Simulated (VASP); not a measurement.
The system is LuH3.

```
CELL_PARAMETERS angstrom
3.51554 0.00000 0.00000
0.00000 3.51554 0.00000
0.00000 0.00000 3.21322
ATOMIC_POSITIONS crystal
Lu 0.00000 0.00000 0.00000
H 0.00000 0.50000 0.50000
H 0.50000 0.00000 0.50000
H 0.50000 0.50000 0.00000
```

The cell was generated, and may not be a known phase.

| Property | Result |
| --- | --- |
| Program | VASP 6.6.1 |
| Task | relaxation of cell and atoms |
| Functional | PBE |
| Potentials or basis | VASP PAW PBE potentials, release 64 (Lu, H) |
| Cutoff | 600 eV |
| k mesh | 6 × 6 × 6 |
| Occupations | gaussian, width 0.1 eV |
| Spin | no spin polarisation |

At the start: pressure -11.1 GPa; volume 9.93 Å³/atom.

Q: How do energy, volume and symmetry change on relaxing?

A: Over 6 steps the energy falls by 93.7 meV/atom and the volume is 8.40 Å³/atom (-15.4 %); space group P4/mmm (No. 123, to 0.1 Å) before, Pm-3m (No. 221, to 0.1 Å).

Step by step:
```tsv
step	energy change (eV)	largest force (eV/Å)	pressure (GPa)	volume (Å³)
1	0.0000	0.0000	-11.06	39.71
2	-0.3055	0.0000	-5.44	35.87
3	-0.3720	0.0000	-0.66	33.79
4	-0.3741	0.0000	0.54	33.35
5	-0.3740	0.0000	0.22	33.47
6	-0.3747	0.0000	-0.13	33.59
```

Final structure:
```cif
data_structure
_symmetry_space_group_name_H-M 'P 1'
_symmetry_Int_Tables_number 1
_cell_length_a 3.2295
_cell_length_b 3.2295
_cell_length_c 3.2207
_cell_angle_alpha 90.000
_cell_angle_beta 90.000
_cell_angle_gamma 90.000
_cell_volume 33.59
loop_
_atom_site_label
_atom_site_type_symbol
_atom_site_fract_x
_atom_site_fract_y
_atom_site_fract_z
_atom_site_occupancy
Lu1 Lu 0.00000 0.00000 0.00000 1
H1 H 0.00000 0.50000 0.50000 1
H2 H 0.50000 0.00000 0.50000 1
H3 H 0.50000 0.50000 0.00000 1
```

Caveat: the volume moved by over 15 % at a fixed basis, so the end points are rough.

Cost: the PBE cell relaxation behind this (4 atoms in its input) took 2.6 min of wall time on one MPI rank of Intel Xeon 8481C. Launch command: `mpirun -np 1 vasp_std > vasp.out`. The host was shared with other jobs, which can slow a run.
